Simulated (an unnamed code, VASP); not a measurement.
Ba3Hf: VASP beside the unnamed code

File INCAR:

```
ALGO = Fast
EDIFF = 1E-7
EDIFFG = -0.04
ENCUT = 600
GGA = PE
IBRION = 2
ISIF = 3
ISMEAR = 0
LASPH = T
LCHARG = F
LREAL = F
LWAVE = F
NELM = 100
NSW = 90
PREC = Accurate
SIGMA = 0.1
```

Contents of KPOINTS:

```
k-points
0
Gamma
  3 3 4
```

The input POSCAR:

```
Ba3Hf
1.0
    7.2862985403      0.0000000000      0.0000000000
   -3.6431492701      6.3101196354      0.0000000000
    0.0000000000      0.0000000000      5.8483787984
Ba Hf
6 2
Direct
    0.8330000000      0.6660000000      0.2500000000
    0.1670000000      0.8330000000      0.7500000000
    0.3340000000      0.1670000000      0.2500000000
    0.1670000000      0.3340000000      0.7500000000
    0.8330000000      0.1670000000      0.2500000000
    0.6660000000      0.8330000000      0.7500000000
    0.3333333333      0.6666666667      0.2500000000
    0.6666666667      0.3333333333      0.7500000000
```

Input for the unnamed code:

```yaml
crystal:
  lattice:
    - [7.2862985403, 0.0, 0.0]
    - [-3.6431492701, 6.3101196354, 0.0]
    - [0.0, 0.0, 5.8483787984]
  atoms:
    - { symbol: Ba, position: [0.833, 0.666, 0.25] }
    - { symbol: Ba, position: [0.167, 0.833, 0.75] }
    - { symbol: Ba, position: [0.334, 0.167, 0.25] }
    - { symbol: Ba, position: [0.167, 0.334, 0.75] }
    - { symbol: Ba, position: [0.833, 0.167, 0.25] }
    - { symbol: Ba, position: [0.666, 0.833, 0.75] }
    - { symbol: Hf, position: [0.3333333333, 0.6666666667, 0.25] }
    - { symbol: Hf, position: [0.6666666667, 0.3333333333, 0.75] }
basis:
  ecutwfc: 420
kpoints:
  mp_grid: { grid: [3, 3, 4] }
hamiltonian:
  xc: pbe
scf:
  occupations: { method: gaussian, width: 0.1 }
  lower_state_search: "off"
output:
  forces: true
  stress: true
  eigenvalues: true
relax:
  adjacent_minimum: "off"
  f_tol: 0.04
  max_steps: 70
  cell: { stress_tol: 0.4 }
```

Alike in both runs: task relaxation of cell and atoms; functional PBE; k mesh 3 × 3 × 4; occupations gaussian, width 0.1 eV; no spin polarisation.

```csv
,VASP,unnamed code
version,VASP 6.6.1,unnamed code
potentials or method,"VASP PAW PBE potentials, release 64 (Ba_sv, Hf_pv), cutoff 600 eV","scalar-relativistic, plane waves, PAW"
valence electrons in the cell,80,112
```

VASP gave:

```
gap on the k mesh at the Fermi level, each at its own relaxed structure (eV) : none
relaxed volume (Å³/atom)                                                     : 44.66
relaxed cell length with the largest relative difference (Å)                 : 6.235
```

Task: Which values does the unnamed code return?

Result: gap on the k mesh at the Fermi level, each at its own relaxed structure (eV): none; relaxed volume (Å³/atom): 43.73; relaxed cell length with the largest relative difference (Å): 6.189.

A gap of «none» marks a metal or a gap that the smearing closes. VASP's potentials hold 80 valence electrons a cell and the unnamed code's 112, so a difference there can come from the potentials and not from the codes.

Neither program's run includes spin-orbit coupling. Noted on VASP's run: the volume moved by over 15 %.

Cost of the runs:

|  | VASP | unnamed code |
| --- | --- | --- |
| wall time | not given | 32 s |
| run on | 1 core | 1 thread |
| processor | Intel Xeon Platinum 8488C (Sapphire Rapids) | AMD EPYC 9R45 (Zen 5) |
| launch command | `mpirun -np 1 vasp_std > vasp.out` | `dft run input.yaml --threads 1 --pin off --max-ram 2560MiB --backend cpu --events-out ev --progress --plain --runs-dir out` |

Each run was timed once on a shared host, so it is rough. The unnamed code's time covers its whole relaxation, of 5 steps. The unnamed code was a development build. These times show the scale of the cost.
